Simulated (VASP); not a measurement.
Write the native input for VASP 6.6.1 that does the following.

```
Task                   : single point
Functional             : PBE
Potentials or basis    : VASP PAW PBE potentials, release 64 (Ba_sv, Ti_sv, O)
Cutoff                 : 600 eV
k mesh                 : 8 × 8 × 8
Occupations            : gaussian, width 0.02 eV
Spin                   : no spin polarisation
Dipole correction      : no
Further INCAR settings : ALGO = Normal; EDIFF = 1e-06; NBANDS = 28
```

The structure of BaTiO3 lies in POSCAR:

```
BaTiO3
1.0
    4.0194532084      0.0000000000      0.0000000000
    0.0000000000      4.0194532084      0.0000000000
    0.0000000000      0.0000000000      4.0194532084
Ba Ti O
1 1 3
Direct
    0.0000000000      0.0000000000      0.0000000000
    0.5000000000      0.5000000000      0.5000000000
    0.5000000000      0.5000000000      0.0000000000
    0.0000000000      0.5000000000      0.5000000000
    0.5000000000      0.0000000000      0.5000000000
```

One way to write it, as run:

INCAR

```
SYSTEM = BaTiO3
  PREC = Accurate
  ENCUT = 600
  EDIFF = 1E-6
  ISMEAR = 0
  SIGMA = 0.02
  LREAL = .False.
  LASPH = .True.
  NELM = 120
  ALGO = Normal
  ISIF = 2
  LWAVE = .False.
  LCHARG = .True.
  GGA = PE
  LELF = .True.
  LVHAR = .True.
  NBANDS = 28
  GGA_COMPAT = .False.
```

KPOINTS

```
Automatic mesh
0
Gamma
  8 8 8
  0 0 0
```

Potentials or basis: VASP PAW PBE potentials, release 64 (Ba_sv, Ti_sv, O).

The run is started by

```console
$ cat potpaw_PBE.64/Ba_sv/POTCAR potpaw_PBE.64/Ti_sv/POTCAR potpaw_PBE.64/O/POTCAR > POTCAR
$ mpirun -np 1 vasp_std > vasp.out
```

It gave:

The pressure is 1.5 GPa and the band gap on the k mesh is 1.72 eV (least direct gap 1.88 eV).

Caveat: spin-orbit coupling is left out, which moves the levels of the heavy elements.

Wall time 76 s on 1 thread of Intel Xeon 8481C, with other jobs on the host, peak memory 0.23 GiB.
